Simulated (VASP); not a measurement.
Sb, 1 atom in the cell. The cell holds a single atom in a box, 1 atom: a = 14.000 Å, b = 14.400 Å, c = 14.800 Å, α = 90.00°, β = 90.00°, γ = 90.00°. 

| Quantity | Value |
| --- | --- |
| Program | VASP 6.6.1 |
| Task | single point |
| Functional | PBE |
| Potentials or basis | VASP PAW PBE potentials, release 64 (Sb) |
| Cutoff | 400 eV |
| k mesh | 1 × 1 × 1 |
| Occupations | fermi-dirac, width 0.01 eV |
| Spin | collinear spin |
| Starting moments | [1.0] μB |
| Dipole correction | no |
| Further INCAR settings | ALGO = Normal; EDIFF = 1e-06; NBANDS = 12; ISYM = 0 |

Potentials or basis: VASP PAW PBE potentials, release 64 (Sb).

Launch:

```console
$ cat potpaw_PBE.64/Sb/POTCAR > POTCAR
$ mpirun -np 1 vasp_gam > vasp.out
```

Hardware: 1 thread of Intel Xeon 8481C (shared host).

How long does it take, and how much memory?

Run time: 6.4 min on 1 thread of Intel Xeon 8481C, with other jobs on the host, peak memory 1.9 GiB. Counts: scf iterations 25, k points 1.
